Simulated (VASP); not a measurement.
# SiSeS in VASP: single point with PBE+D3(BJ)

Aim: the single point of SiSeS with PBE+D3(BJ).

Program: VASP 6.6.1. These are calculated values, not measurements. Logs are shortened: lines on timing, memory, paths and dates and some standing lists are left out, and cuts for length are marked.

**1. The cell of the first run**

The cell holds a slab with vacuum, 6 atoms: a = 3.375 Å, b = 3.375 Å, c = 23.021 Å, α = 90.00°, β = 90.00°, γ = 120.00°.

**2. Single point, PBE+D3(BJ) (layers slid over each other)**

Contents of INCAR:

```
SYSTEM = SiSeS
PREC = Accurate ; ENCUT = 400
EDIFF = 1E-6 ; ISMEAR = 0
SIGMA = 0.05 ; LREAL = .FALSE.
LASPH = .TRUE. ; NELM = 120
ALGO = Normal ; ISIF = 2
LWAVE = .FALSE. ; LCHARG = .TRUE.
LDIPOL = .TRUE. ; IDIPOL = 3
DIPOL = 0.5 0.5 0.379 ; GGA = PE
IVDW = 12 ; LELF = .TRUE.
LVHAR = .TRUE. ; LVACPOTAV = .TRUE.
NBANDS = 25 ; GGA_COMPAT = .FALSE.
NELMDL = -8
```

Contents of KPOINTS:

```
Automatic mesh
0
G
  9 9 1
  0 0 0
```

Contents of POSCAR:

```
SiSeS
1.0
    3.3749372877      0.0000000000      0.0000000000
   -1.6874686438      2.9227814273      0.0000000000
    0.0000000000      0.0000000000     23.0208509056
Si S Se
2 2 2
Direct
    0.0000000000      0.0000000000      0.2587628958
    0.6666666667     -0.6666666667      0.4997169265
    0.3333333333      0.6666666667      0.3153847563
    1.0000000000      0.0000000000      0.4430950661
    0.6666666667      0.3333333333      0.1954749639
    1.3333333333     -0.3333333333      0.5630048585
```

Potentials or basis: VASP PAW PBE potentials, release 64 (Si, S, Se).

Run with:

```console
cat potpaw_PBE.64/Si/POTCAR potpaw_PBE.64/S/POTCAR potpaw_PBE.64/Se/POTCAR > POTCAR
mpirun -np 1 vasp_std > vasp.out
```

OUTCAR:

```text
SYSTEM = SiSeS
   PREC = Accurate
   ENCUT = 400
   EDIFF = 1E-6
   ISMEAR = 0
   LREAL = .FALSE.
   LASPH = .TRUE.
   NELM = 120
   ISIF = 2
   GGA = PE
   IVDW = 12
   NELMDL = -8
 IVDW          = 12

 ion  position               nearest neighbor table
   1  0.000  0.000  0.259-   3 2.34   3 2.34   3 2.34   5 2.43   5 2.43   5 2.43
   2  0.667  0.333  0.500-   4 2.34   4 2.34   4 2.34   6 2.43   6 2.43   6 2.43
   3  0.333  0.667  0.315-   1 2.34   1 2.34   1 2.34
   4  0.000  0.000  0.443-   2 2.34   2 2.34   2 2.34
   5  0.667  0.333  0.195-   1 2.43   1 2.43   1 2.43
   6  0.333  0.667  0.563-   2 2.43   2 2.43   2 2.43

  LATTYP: Found a hexagonal cell.
 ALAT       =     3.3749372877
 C/A-ratio  =     6.8211196070

  Lattice vectors:

 A1 = (   3.3749372877,   0.0000000000,   0.0000000000)
 A2 = (  -1.6874686438,   2.9227814273,   0.0000000000)
 A3 = (   0.0000000000,   0.0000000000,  23.0208509056)

Analysis of symmetry for initial positions (statically):
=====================================================================
 Subroutine PRICEL returns:
 Original cell was already a primitive cell.

 Routine SETGRP: Setting up the symmetry group for a
 hexagonal supercell.

 Subroutine GETGRP returns: Found  6 space group operations
 (whereof  6 operations were pure point group operations)
 out of a pool of 24 trial point group operations.

The static configuration has the point symmetry C_3v.

Analysis of symmetry for dynamics (positions and initial velocities):
=====================================================================
 Subroutine PRICEL returns:
 Original cell was already a primitive cell.

 Routine SETGRP: Setting up the symmetry group for a
 hexagonal supercell.

 Subroutine GETGRP returns: Found  6 space group operations
 (whereof  6 operations were pure point group operations)
 out of a pool of 24 trial point group operations.

The dynamic configuration has the point symmetry C_3v.

 Subroutine INISYM returns: Found  6 space group operations
 (whereof  6 operations are pure point group operations),
 and found     1 'primitive' translations

----------------------------------------------------------------------------------------

                                     Primitive cell

  volume of cell :     227.0824

  direct lattice vectors                    reciprocal lattice vectors
     3.374937288  0.000000000  0.000000000     0.296301802  0.171069925  0.000000000
    -1.687468644  2.922781427  0.000000000     0.000000000  0.342139850  0.000000000
     0.000000000  0.000000000 23.020850906     0.000000000  0.000000000  0.043438881

  length of vectors
     3.374937288  3.374937288 23.020850906     0.342139850  0.342139850  0.043438881

  position of ions in fractional coordinates (direct lattice)
     0.000000000  0.000000000  0.258762896
     0.666666667  0.333333333  0.499716926
     0.333333333  0.666666667  0.315384756
     0.000000000  0.000000000  0.443095066
     0.666666667  0.333333333  0.195474964
     0.333333333  0.666666667  0.563004859

  ion indices of the primitive-cell ions
   primitive index   ion index
                 1           1
                 2           2
                 3           3
                 4           4
                 5           5
                 6           6

----------------------------------------------------------------------------------------

 KPOINTS: Automatic mesh

Automatic generation of k-mesh.
 Grid dimensions read from file:
 generate k-points for:    9    9    1

 Generating k-lattice:

  Cartesian coordinates                     Fractional coordinates (reciprocal lattice)
     0.032922422  0.019007769  0.000000000     0.111111111  0.000000000  0.000000000
     0.000000000  0.038015539  0.000000000     0.000000000  0.111111111  0.000000000
     0.000000000  0.000000000  0.043438881     0.000000000  0.000000000  1.000000000

  Length of vectors
     0.038015539  0.038015539  0.043438881

  Shift w.r.t. Gamma in fractional coordinates (k-lattice)
     0.000000000  0.000000000  0.000000000

 Subroutine IBZKPT returns following result:
 ===========================================

 Found     12 irreducible k-points:

 Following reciprocal coordinates:
            Coordinates               Weight
  0.000000  0.000000  0.000000      1.000000
  0.111111  0.000000  0.000000      6.000000
  0.222222 -0.000000  0.000000      6.000000
  0.333333 -0.000000  0.000000      6.000000
  0.444444 -0.000000  0.000000      6.000000
  0.111111  0.111111  0.000000      6.000000
  0.222222  0.111111  0.000000     12.000000
  0.333333  0.111111  0.000000     12.000000
  0.444444  0.111111  0.000000      6.000000
  0.222222  0.222222  0.000000      6.000000
  0.333333  0.222222  0.000000     12.000000
  0.333333  0.333333  0.000000      2.000000
   k-points           NKPTS =     12   k-points in BZ     NKDIM =     12   number of bands    NBANDS=     25
   number of dos      NEDOS =    301   number of ions     NIONS =      6
   total plane-waves  NPLWV =  86400
   dimension x,y,z NGX =    24 NGY =   24 NGZ =  150
   dimension x,y,z NGXF=    48 NGYF=   48 NGZF=  300
   ions per type =               2   2   2
   NGX,Y,Z   is equivalent  to a cutoff of  11.82, 11.82, 10.83 a.u.
   NGXF,Y,Z  is equivalent  to a cutoff of  23.64, 23.64, 21.66 a.u.
 SYSTEM =  SiSeS
   PREC   = accura    normal or accurate (medium, high low for compatibility)
   ISTART =      0    job   : 0-new  1-cont  2-samecut
   ICHARG =      2    charge: 1-file 2-atom 10-const
   ISPIN  =      1    spin polarized calculation?
   LNONCOLLINEAR =      F non collinear calculations
   LSORBIT =      F    spin-orbit coupling
   LASPH  =      T    aspherical Exc in radial PAW
   ENCUT  =  400.0 eV  29.40 Ry    5.42 a.u.   5.50  5.50 37.54*2*pi/ulx,y,z
   NELM   =    120;   NELMIN=  2; NELMDL= -8     # of ELM steps
   EDIFF  = 0.1E-05   stopping-criterion for ELM
   LREAL  =      F    real-space projection
   EDIFFG = 0.1E-04   stopping-criterion for IOM
   NSW    =      0    number of steps for IOM
   IBRION =     -1    ionic relax: 0-MD 1-quasi-New 2-CG
   NFREE  =      0    steps in history (QN), initial steepest desc. (CG)
   ISIF   =      2    stress and relaxation
   ISYM   =      2    0-nonsym 1-usesym 2-fastsym
   POTIM  = 0.5000    time-step for ionic-motion
   TEBEG  =    0.0;   TEEND  =   0.0 temperature during run
   PSTRESS=    0.0 pullay stress
   NELECT =      32.0000    total number of electrons
   NUPDOWN=      -1.0000    fix difference up-down
   EMIN   =  10.00;   EMAX   =-10.00  energy-range for DOS
   EFERMI =   0.00;   METHOD = LEGACY
   ISMEAR =     0;   SIGMA  =   0.05  broadening in eV -4-tet -1-fermi 0-gaus
   EFERMI_NEDOS =   21; number of points for ismear=-14 and -15
   IALGO  =     38    algorithm
   IMIX   =      4    mixing-type and parameters
     AMIX     =   0.40;   BMIX     =  1.00
     AMIX_MAG =   1.60;   BMIX_MAG =  1.00
  volume/ion in A,a.u.               =      37.85       255.40
  Fermi-wavevector in a.u.,A,eV,Ry     =   0.851916  1.609889  9.874587  0.725762
  Thomas-Fermi vector in A             =   1.968124
   LORBIT       =      0    0 simple, 1 ext, 2 COOP (PROOUT), +10 PAW based schemes
   GGA     = PE    functional components
   LHFCALC =     F    Hartree Fock is set to
   AEXX    =    0.0000 exact exchange contribution
   IVDW    =    12    specifies the selected vdW correction
   LEPSILON=     F    determine dielectric tensor
   LRPA    =     F    only Hartree local field effects (RPA)
 non-spin polarized calculation
 Gauss-broadening in eV      SIGMA  =   0.05
  energy-cutoff  :      400.00
  volume of cell :      227.08
 maximum number of plane-waves:      4215
 NGX is ok and might be reduce to    24
   NGX = 11   NGY = 11   NGZ = 75

 dipolmoment           0.000000      0.000000     -0.000002 electrons x Angstroem

 number of electron      32.0000004 magnetization

 dipolmoment           0.000000      0.000000      0.001565 electrons x Angstroem

 Free energy of the ion-electron system (eV)
  ---------------------------------------------------
  ext. energy  EPLUGINS =         0.00000000
  ---------------------------------------------------
  free energy    TOTEN  =       -28.46703622 eV

  energy without entropy =      -28.46703622  energy(sigma->0) =      -28.46703622

 E-fermi :   0.1751     XC(G=0):  -5.4515

 val. band max:       -0.0518693974   @ k =   0.1111   0.0000   0.0000
 cond. band min:       0.5877463157   @ k =   0.4444  -0.0000   0.0000
 fundamental gap:      0.6396157131
 Fermi energy:         0.1751400111

 k-point     1 :       0.0000    0.0000    0.0000
  band No.  band energies     occupation
      1     -15.5859      2.00000
      2     -15.4946      2.00000
      3     -13.3612      2.00000
      4     -13.1476      2.00000
      5      -6.5448      2.00000
      6      -5.8020      2.00000
[... 17 lines left out ...]
     24       4.5114      0.00000
     25       5.0133      0.00000

 k-point     2 :       0.1111    0.0000    0.0000
  band No.  band energies     occupation
      1     -15.4117      2.00000
      2     -15.3202      2.00000
      3     -13.2356      2.00000
      4     -13.0284      2.00000
      5      -6.4453      2.00000
      6      -5.7714      2.00000
[... 17 lines left out ...]
     24       4.9497      0.00000
     25       5.4758      0.00000

 k-point     3 :       0.2222   -0.0000    0.0000
  band No.  band energies     occupation
      1     -14.9028      2.00000
      2     -14.8114      2.00000
      3     -12.8962      2.00000
      4     -12.7118      2.00000
      5      -6.3366      2.00000
      6      -6.0071      2.00000
[... 17 lines left out ...]
     24       5.6792      0.00000
     25       6.0409      0.00000

 k-point     4 :       0.3333   -0.0000    0.0000
  band No.  band energies     occupation
      1     -14.1160      2.00000
      2     -14.0270      2.00000
      3     -12.4971      2.00000
      4     -12.3632      2.00000
      5      -7.2022      2.00000
      6      -7.1351      2.00000
[... 17 lines left out ...]
     24       6.2046      0.00000
     25       6.3819      0.00000

 k-point     5 :       0.4444   -0.0000    0.0000
  band No.  band energies     occupation
      1     -13.2372      2.00000
      2     -13.1591      2.00000
      3     -12.4059      2.00000
      4     -12.3439      2.00000
      5      -8.1818      2.00000
      6      -8.1246      2.00000
[... 17 lines left out ...]
     24       5.9118      0.00000
     25       6.3573      0.00000

 k-point     6 :       0.1111    0.1111    0.0000
  band No.  band energies     occupation
      1     -15.0698      2.00000
      2     -14.9783      2.00000
      3     -13.0017      2.00000
      4     -12.8090      2.00000
      5      -6.3213      2.00000
      6      -5.8475      2.00000
[... 17 lines left out ...]
     24       5.9128      0.00000
     25       6.0979      0.00000

 k-point     7 :       0.2222    0.1111    0.0000
  band No.  band energies     occupation
      1     -14.4185      2.00000
      2     -14.3281      2.00000
      3     -12.6182      2.00000
      4     -12.4612      2.00000
      5      -6.6355      2.00000
      6      -6.5680      2.00000
[... 17 lines left out ...]
     24       6.0130      0.00000
     25       6.3588      0.00000

 k-point     8 :       0.3333    0.1111    0.0000
  band No.  band energies     occupation
      1     -13.5607      2.00000
      2     -13.4766      2.00000
      3     -12.3296      2.00000
      4     -12.2392      2.00000
      5      -7.7880      2.00000
      6      -7.7323      2.00000
[... 17 lines left out ...]
     24       5.9133      0.00000
     25       6.4396      0.00000

 k-point     9 :       0.4444    0.1111    0.0000
  band No.  band energies     occupation
      1     -12.9223      2.00000
      2     -12.8542      2.00000
      3     -12.4217      2.00000
      4     -12.3782      2.00000
      5      -8.3193      2.00000
      6      -8.2740      2.00000
[... 17 lines left out ...]
     24       5.8274      0.00000
     25       6.3613      0.00000

 k-point    10 :       0.2222    0.2222    0.0000
  band No.  band energies     occupation
      1     -13.6832      2.00000
      2     -13.5975      2.00000
      3     -12.3057      2.00000
      4     -12.2012      2.00000
      5      -7.4713      2.00000
      6      -7.4119      2.00000
[... 17 lines left out ...]
     24       6.5738      0.00000
     25       6.7864      0.00000

 k-point    11 :       0.3333    0.2222    0.0000
  band No.  band energies     occupation
      1     -12.8963      2.00000
      2     -12.8284      2.00000
      3     -12.2295      2.00000
      4     -12.1878      2.00000
      5      -8.2805      2.00000
      6      -8.2397      2.00000
[... 17 lines left out ...]
     24       6.5593      0.00000
     25       7.0327      0.00000

 k-point    12 :       0.3333    0.3333    0.0000
  band No.  band energies     occupation
      1     -12.4785      2.00000
      2     -12.4509      2.00000
      3     -12.2717      2.00000
      4     -12.2446      2.00000
      5      -8.5427      2.00000
      6      -8.5123      2.00000
[... 17 lines left out ...]
     24       6.9696      0.00000
     25       8.3625      0.00000

------------------------ aborting loop because EDIFF is reached ----------------------------------------

 Edisp (eV)   -1.87026

 E8    (eV) :    -0.7606

  FORCE on cell =-STRESS in cart. coord.  units (eV):
  Direction    XX          YY          ZZ          XY          YZ          ZX
  --------------------------------------------------------------------------------------
  -------------------------------------------------------------------------------------
  Total      -0.06409    -0.06409     0.03515    -0.00000    -0.00000     0.00000
  in kB      -0.45221    -0.45221     0.24799    -0.00000    -0.00000     0.00000
  external pressure =       -0.22 kB  Pullay stress =        0.00 kB

 VOLUME and BASIS-vectors are now :
 -----------------------------------------------------------------------------
  energy-cutoff  :      400.00
  volume of cell :      227.08
      direct lattice vectors                 reciprocal lattice vectors
     3.374937288  0.000000000  0.000000000     0.296301802  0.171069925  0.000000000
    -1.687468644  2.922781427  0.000000000     0.000000000  0.342139850  0.000000000
     0.000000000  0.000000000 23.020850906     0.000000000  0.000000000  0.043438881

 POSITION                                       TOTAL-FORCE (eV/Angst)
 -----------------------------------------------------------------------------------
      0.00000      0.00000      5.95694         0.000000     -0.000000      0.034627
      1.68747      0.97426     11.50391         0.000000     -0.000000     -0.053005
     -0.00000      1.94852      7.26043        -0.000000     -0.000000     -0.105357
      0.00000      0.00000     10.20043         0.000000     -0.000000      0.098654
      1.68747      0.97426      4.50000         0.000000      0.000000      0.008978
     -0.00000      1.94852     12.96085        -0.000000      0.000000      0.016104
 -----------------------------------------------------------------------------------
    total drift:                               -0.000000      0.000000      0.000013

  FREE ENERGIE OF THE ION-ELECTRON SYSTEM (eV)
  ---------------------------------------------------
  free  energy   TOTEN  =       -30.3372938631 eV

  energy  without entropy=      -30.3372938631  energy(sigma->0) =      -30.33729386

 vacuum level on the upper side and lower side of the slab         5.515         5.486
```

Run time: 1.9 min. Hardware: 1 thread of Intel Xeon 8481C, shared host; peak memory 0.3 GiB.

Results:

```
Free energy                : -30.3373 eV
Largest force              : 0.105 eV/Å
Band gap on the k mesh     : 0.64 eV (least direct gap 1.36 eV)
Dispersion energy per atom : -0.312 eV
```

Forces in eV/Å, atoms in the order of the input:
```
Si   0.000  0.000  0.035
Si   0.000  0.000 -0.053
S    0.000  0.000 -0.105
S    0.000  0.000  0.099
Se   0.000  0.000  0.009
Se   0.000  0.000  0.016
```

Caveat: the cell differs from its parent crystal (layers slid over each other); semilocal functionals underestimate gaps, and a narrow one can read as zero.
